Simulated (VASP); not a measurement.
# MgS (F-43m) in VASP: further runs

MgS is run at these levels: LDA; tasks: single point.

Program: VASP 6.6.1. These are calculated values, not measurements. Logs are shortened: lines on timing, memory, paths and dates and some standing lists are left out, and cuts for length are marked.

**1. The cell of the first run**

Symmetry: F-43m, No. 216, cubic system. The conventional cell has a = 5.666 Å, b = 5.666 Å, c = 5.666 Å, α = 90.00°, β = 90.00°, γ = 90.00°. Mg (site symmetry -43m) has 4 S at 2.45 Å within 3.2 Å. Within 3.2 Å of S (site symmetry -43m) lie 4 Mg at 2.45 Å.

**2. Single point, LDA**

INCAR

```
SYSTEM = MgS
PREC = Accurate ; ENCUT = 600
EDIFF = 1E-6 ; ISMEAR = 0
SIGMA = 0.1 ; LREAL = .FALSE.
LASPH = .TRUE. ; NELM = 120
ALGO = Normal ; ISIF = 2
LWAVE = .FALSE. ; LCHARG = .FALSE.
GGA = CA ; NBANDS = 11
GGA_COMPAT = .FALSE.
```

KPOINTS

```
regular mesh
0
G
  6 6 6
  0 0 0
```

POSCAR

```
MgS
1.0
    0.0000000000      2.8331200500      2.8331200500
    2.8331200500      0.0000000000      2.8331200500
    2.8331200500      2.8331200500      0.0000000000
Mg S
1 1
Direct
    0.0000000000      0.0000000000      0.0000000000
    0.2500000000      0.2500000000      0.2500000000
```

Potentials or basis: VASP PAW LDA potentials, release 64 (Mg, S).

The run is started by

```sh
$ cat potpaw_LDA.64/Mg/POTCAR potpaw_LDA.64/S/POTCAR > POTCAR
$ mpirun -np 1 vasp_std > vasp.out
```

OUTCAR:

```text
SYSTEM = MgS
   PREC = Accurate
   ENCUT = 600
   EDIFF = 1E-6
   ISMEAR = 0
   LREAL = .FALSE.
   LASPH = .TRUE.
   NELM = 120
   ISIF = 2
   GGA = CA

 ion  position               nearest neighbor table
   1  0.000  0.000  0.000-   2 2.45   2 2.45   2 2.45   2 2.45
   2  0.250  0.250  0.250-   1 2.45   1 2.45   1 2.45   1 2.45

  LATTYP: Found a face centered cubic cell.
 ALAT       =     5.6662401000

  Lattice vectors:

 A1 = (   0.0000000000,   2.8331200500,   2.8331200500)
 A2 = (   2.8331200500,   0.0000000000,   2.8331200500)
 A3 = (   2.8331200500,   2.8331200500,   0.0000000000)

Analysis of symmetry for initial positions (statically):
=====================================================================
 Subroutine PRICEL returns:
 Original cell was already a primitive cell.

 Routine SETGRP: Setting up the symmetry group for a
 face centered cubic supercell.

 Subroutine GETGRP returns: Found 24 space group operations
 (whereof 24 operations were pure point group operations)
 out of a pool of 48 trial point group operations.

The static configuration has the point symmetry T_d .

Analysis of symmetry for dynamics (positions and initial velocities):
=====================================================================
 Subroutine PRICEL returns:
 Original cell was already a primitive cell.

 Routine SETGRP: Setting up the symmetry group for a
 face centered cubic supercell.

 Subroutine GETGRP returns: Found 24 space group operations
 (whereof 24 operations were pure point group operations)
 out of a pool of 48 trial point group operations.

The dynamic configuration has the point symmetry T_d .

 Subroutine INISYM returns: Found 24 space group operations
 (whereof 24 operations are pure point group operations),
 and found     1 'primitive' translations

----------------------------------------------------------------------------------------

                                     Primitive cell

  volume of cell :      45.4805

  direct lattice vectors                    reciprocal lattice vectors
     0.000000000  2.833120050  2.833120050    -0.176483873  0.176483873  0.176483873
     2.833120050  0.000000000  2.833120050     0.176483873 -0.176483873  0.176483873
     2.833120050  2.833120050  0.000000000     0.176483873  0.176483873 -0.176483873

  length of vectors
     4.006636799  4.006636799  4.006636799     0.305679035  0.305679035  0.305679035

  position of ions in fractional coordinates (direct lattice)
     0.000000000  0.000000000  0.000000000
     0.250000000  0.250000000  0.250000000

  ion indices of the primitive-cell ions
   primitive index   ion index
                 1           1
                 2           2

----------------------------------------------------------------------------------------

 KPOINTS: regular mesh

Automatic generation of k-mesh.
 Grid dimensions read from file:
 generate k-points for:    6    6    6

 Generating k-lattice:

  Cartesian coordinates                     Fractional coordinates (reciprocal lattice)
    -0.029413979  0.029413979  0.029413979     0.166666667  0.000000000  0.000000000
     0.029413979 -0.029413979  0.029413979     0.000000000  0.166666667  0.000000000
     0.029413979  0.029413979 -0.029413979     0.000000000  0.000000000  0.166666667

  Length of vectors
     0.050946506  0.050946506  0.050946506

  Shift w.r.t. Gamma in fractional coordinates (k-lattice)
     0.000000000  0.000000000  0.000000000

 Subroutine IBZKPT returns following result:
 ===========================================

 Found     16 irreducible k-points:

 Following reciprocal coordinates:
            Coordinates               Weight
  0.000000  0.000000  0.000000      1.000000
  0.166667  0.000000  0.000000      8.000000
  0.333333  0.000000  0.000000      8.000000
  0.500000  0.000000  0.000000      4.000000
  0.166667  0.166667  0.000000      6.000000
  0.333333  0.166667  0.000000     24.000000
[... 8 lines left out ...]
 -0.333333  0.333333  0.166667     24.000000
 -0.333333  0.500000  0.166667     12.000000
   k-points           NKPTS =     16   k-points in BZ     NKDIM =     16   number of bands    NBANDS=     11
   number of dos      NEDOS =    301   number of ions     NIONS =      2
   total plane-waves  NPLWV =  32768
   dimension x,y,z NGX =    32 NGY =   32 NGZ =   32
   dimension x,y,z NGXF=    64 NGYF=   64 NGZF=   64
   ions per type =               1   1
   NGX,Y,Z   is equivalent  to a cutoff of  13.28, 13.28, 13.28 a.u.
   NGXF,Y,Z  is equivalent  to a cutoff of  26.56, 26.56, 26.56 a.u.
 SYSTEM =  MgS
   PREC   = accura    normal or accurate (medium, high low for compatibility)
   ISTART =      0    job   : 0-new  1-cont  2-samecut
   ICHARG =      2    charge: 1-file 2-atom 10-const
   ISPIN  =      1    spin polarized calculation?
   LNONCOLLINEAR =      F non collinear calculations
   LSORBIT =      F    spin-orbit coupling
   LASPH  =      T    aspherical Exc in radial PAW
   ENCUT  =  600.0 eV  44.10 Ry    6.64 a.u.   8.00  8.00  8.00*2*pi/ulx,y,z
   NELM   =    120;   NELMIN=  2; NELMDL= -5     # of ELM steps
   EDIFF  = 0.1E-05   stopping-criterion for ELM
   LREAL  =      F    real-space projection
   EDIFFG = 0.1E-04   stopping-criterion for IOM
   NSW    =      0    number of steps for IOM
   IBRION =     -1    ionic relax: 0-MD 1-quasi-New 2-CG
   NFREE  =      0    steps in history (QN), initial steepest desc. (CG)
   ISIF   =      2    stress and relaxation
   ISYM   =      2    0-nonsym 1-usesym 2-fastsym
   POTIM  = 0.5000    time-step for ionic-motion
   TEBEG  =    0.0;   TEEND  =   0.0 temperature during run
   PSTRESS=    0.0 pullay stress
   NELECT =       8.0000    total number of electrons
   NUPDOWN=      -1.0000    fix difference up-down
   EMIN   =  10.00;   EMAX   =-10.00  energy-range for DOS
   EFERMI =   0.00;   METHOD = LEGACY
   ISMEAR =     0;   SIGMA  =   0.10  broadening in eV -4-tet -1-fermi 0-gaus
   EFERMI_NEDOS =   21; number of points for ismear=-14 and -15
   IALGO  =     38    algorithm
   IMIX   =      4    mixing-type and parameters
     AMIX     =   0.40;   BMIX     =  1.00
     AMIX_MAG =   1.60;   BMIX_MAG =  1.00
  volume/ion in A,a.u.               =      22.74       153.46
  Fermi-wavevector in a.u.,A,eV,Ry     =   0.917269  1.733386 11.447692  0.841382
  Thomas-Fermi vector in A             =   2.042218
   LORBIT       =      0    0 simple, 1 ext, 2 COOP (PROOUT), +10 PAW based schemes
   GGA     = CA    functional components
   LHFCALC =     F    Hartree Fock is set to
   AEXX    =    0.0000 exact exchange contribution
   IVDW    =     0    specifies the selected vdW correction
   LEPSILON=     F    determine dielectric tensor
   LRPA    =     F    only Hartree local field effects (RPA)
 non-spin polarized calculation
 Gauss-broadening in eV      SIGMA  =   0.10
  energy-cutoff  :      600.00
  volume of cell :       45.48
 maximum number of plane-waves:      1527
   NGX = 17   NGY = 17   NGZ = 17

 number of electron       8.0000000 magnetization

 Free energy of the ion-electron system (eV)
  ---------------------------------------------------
  ext. energy  EPLUGINS =         0.00000000
  ---------------------------------------------------
  free energy    TOTEN  =        -9.37781541 eV

  energy without entropy =       -9.37781541  energy(sigma->0) =       -9.37781541

 E-fermi :   1.3434     XC(G=0):  -8.7524

 val. band max:        0.8799897588   @ k =   0.0000   0.0000   0.0000
 cond. band min:       4.0628231543   @ k =   0.0000   0.0000   0.0000
 fundamental gap:      3.1828333956
 Fermi energy:         1.3433610875

 k-point     1 :       0.0000    0.0000    0.0000
  band No.  band energies     occupation
      1     -10.3501      2.00000
      2       0.8800      2.00000
      3       0.8800      2.00000
      4       0.8800      2.00000
      5       4.0628      0.00000
      6       8.6401      0.00000
      7       8.6401      0.00000
      8       8.6401      0.00000
      9      11.6161      0.00000
     10      11.6161      0.00000
     11      14.2140      0.00000

 k-point     2 :       0.1667    0.0000    0.0000
  band No.  band energies     occupation
      1     -10.1957      2.00000
      2      -0.2304      2.00000
      3       0.7882      2.00000
      4       0.7882      2.00000
      5       5.0892      0.00000
      6       8.3737      0.00000
      7       8.8930      0.00000
      8       8.8930      0.00000
      9      10.9911      0.00000
     10      10.9911      0.00000
     11      13.3541      0.00000

 k-point     3 :       0.3333    0.0000    0.0000
  band No.  band energies     occupation
      1      -9.8496      2.00000
      2      -1.7073      2.00000
      3       0.6221      2.00000
      4       0.6221      2.00000
      5       5.7685      0.00000
      6       8.6236      0.00000
      7       8.6236      0.00000
      8       8.8246      0.00000
      9      11.9328      0.00000
     10      11.9328      0.00000
     11      12.6984      0.00000

 k-point     4 :       0.5000    0.0000    0.0000
  band No.  band energies     occupation
      1      -9.6521      2.00000
      2      -2.3248      2.00000
      3       0.5464      2.00000
      4       0.5464      2.00000
      5       5.7404      0.00000
      6       8.3364      0.00000
      7       8.3364      0.00000
      8       9.2395      0.00000
      9      13.4232      0.00000
     10      13.9929      0.00000
     11      13.9929      0.00000

 k-point     5 :       0.1667    0.1667    0.0000
  band No.  band energies     occupation
      1     -10.1446      2.00000
      2      -0.2076      2.00000
      3       0.5713      2.00000
      4       0.5713      2.00000
      5       5.4296      0.00000
      6       7.7588      0.00000
      7       9.3712      0.00000
      8       9.3712      0.00000
      9       9.5326      0.00000
     10      12.0874      0.00000
     11      15.3194      0.00000
[... 99 lines left out ...]
 k-point    13 :       0.5000    0.5000    0.0000
  band No.  band energies     occupation
      1      -9.4268      2.00000
      2      -1.9987      2.00000
      3      -0.1755      2.00000
      4      -0.1755      2.00000
      5       4.5395      0.00000
      6       6.3066      0.00000
      7      11.7441      0.00000
      8      12.8677      0.00000
      9      12.8677      0.00000
     10      14.7069      0.00000
     11      14.7175      0.00000

 k-point    14 :       0.5000    0.3333    0.1667
  band No.  band energies     occupation
      1      -9.6133      2.00000
      2      -1.6251      2.00000
      3      -0.4672      2.00000
      4       0.1679      2.00000
      5       6.3645      0.00000
      6       7.7378      0.00000
      7       8.1740      0.00000
      8      10.4956      0.00000
      9      11.3665      0.00000
     10      14.1890      0.00000
     11      15.0857      0.00000

 k-point    15 :      -0.3333    0.3333    0.1667
  band No.  band energies     occupation
      1      -9.4794      2.00000
      2      -1.7285      2.00000
      3      -0.8285      2.00000
      4      -0.0398      2.00000
      5       6.4520      0.00000
      6       7.6896      0.00000
      7       9.0995      0.00000
      8       9.9870      0.00000
      9      11.8679      0.00000
     10      13.6941      0.00000
     11      15.0260      0.00000

 k-point    16 :      -0.3333    0.5000    0.1667
  band No.  band energies     occupation
      1      -9.4200      2.00000
      2      -1.6880      2.00000
      3      -0.7163      2.00000
      4      -0.4160      2.00000
      5       5.6584      0.00000
      6       7.5192      0.00000
      7      10.0446      0.00000
      8      10.0688      0.00000
      9      13.0997      0.00000
     10      14.5034      0.00000
     11      14.6653      0.00000

------------------------ aborting loop because EDIFF is reached ----------------------------------------

  FORCE on cell =-STRESS in cart. coord.  units (eV):
  Direction    XX          YY          ZZ          XY          YZ          ZX
  --------------------------------------------------------------------------------------
  -------------------------------------------------------------------------------------
  Total       -0.7115575     -0.7115575     -0.7115575      0.0000000      0.0000000      0.0000000
  in kB      -25.0666137    -25.0666137    -25.0666137      0.0000000      0.0000000      0.0000000
  external PRESSURE =     -25.0666137 kB  Pullay stress =       0.0000000 kB

 VOLUME and BASIS-vectors are now :
 -----------------------------------------------------------------------------
  energy-cutoff  :      600.00
  volume of cell :       45.48
      direct lattice vectors                 reciprocal lattice vectors
     0.000000000  2.833120050  2.833120050    -0.176483873  0.176483873  0.176483873
     2.833120050  0.000000000  2.833120050     0.176483873 -0.176483873  0.176483873
     2.833120050  2.833120050  0.000000000     0.176483873  0.176483873 -0.176483873

 POSITION                                       TOTAL-FORCE (eV/Angst)
 -----------------------------------------------------------------------------------
      0.00000      0.00000      0.00000         0.000000      0.000000      0.000000
      1.41656      1.41656      1.41656        -0.000000     -0.000000     -0.000000
 -----------------------------------------------------------------------------------
    total drift:                                0.000000      0.000000      0.000000

  FREE ENERGIE OF THE ION-ELECTRON SYSTEM (eV)
  ---------------------------------------------------
  free  energy   TOTEN  =        -9.3778154140 eV

  energy  without entropy=       -9.3778154140  energy(sigma->0) =       -9.37781541
```

Wall time 3.5 s (1 thread of Intel Xeon 8481C, shared host); peak memory 0.15 GiB.

Results:

```
Free energy            : -9.3778 eV
Pressure               : -2.5 GPa
Band gap on the k mesh : 3.18 eV
```

Levels at points of the mesh, in eV from the valence-band top:
```tsv
k point	band 1	band 2	band 3	band 4	band 5	band 6	band 7	band 8
(0.00, 0.00, 0.00)	-11.23	0.00	0.00	0.00	3.18	7.76	7.76	7.76
(0.50, 0.00, 0.00)	-10.53	-3.20	-0.33	-0.33	4.86	7.46	7.46	8.36
(0.50, 0.50, 0.00)	-10.31	-2.88	-1.06	-1.06	3.66	5.43	10.86	11.99
```

A k mesh can miss the band edges.

**3. Single point, LDA**

This run uses another cell than the first one, of 21.88 Å³/atom.

INCAR

```
SYSTEM = MgS
ALGO = Normal
EDIFF = 1E-6
ENCUT = 600
GGA = CA
GGA_COMPAT = .False.
ISIF = 2
ISMEAR = 0
LASPH = .True.
LCHARG = .True.
LELF = .True.
LREAL = .False.
LVHAR = .True.
LWAVE = .False.
NBANDS = 11
NELM = 120
PREC = Accurate
SIGMA = 0.02
```

KPOINTS

```
k-points
0
Gamma
  8 8 8
  0 0 0
```

POSCAR

```
MgS
1.0
    0.0000000000      2.7969341207      2.7969341207
    2.7969341207      0.0000000000      2.7969341207
    2.7969341207      2.7969341207      0.0000000000
Mg S
1 1
Direct
    0.0000000000      0.0000000000      0.0000000000
    0.2500000000      0.2500000000      0.2500000000
```

Potentials or basis: VASP PAW LDA potentials, release 64 (Mg, S).

The run is started by

```sh
$ cat potpaw_LDA.64/Mg/POTCAR potpaw_LDA.64/S/POTCAR > POTCAR
$ mpirun -np 1 vasp_std > vasp.out
```

Wall time 9.3 s (1 thread of Intel Xeon 8481C, shared host); peak memory 0.16 GiB.

It converged, with:

- Free energy: -9.3939 eV
- Pressure: -0.3 GPa
- Band gap on the k mesh: 3.38 eV

Levels at points of the mesh, in eV from the valence-band top:
| k point | band 1 | band 2 | band 3 | band 4 | band 5 | band 6 | band 7 | band 8 | band 9 |
| --- | --- | --- | --- | --- | --- | --- | --- | --- | --- |
| (0.00, 0.00, 0.00) | -11.36 | 0.00 | 0.00 | 0.00 | 3.38 | 7.86 | 7.86 | 7.86 | 10.82 |
| (0.50, 0.00, 0.00) | -10.60 | -3.34 | -0.35 | -0.35 | 5.00 | 7.51 | 7.51 | 8.54 | 12.84 |
| (0.50, 0.50, 0.00) | -10.36 | -2.99 | -1.10 | -1.10 | 3.63 | 5.48 | 11.24 | 12.30 | 12.30 |

A k mesh can miss the band edges.
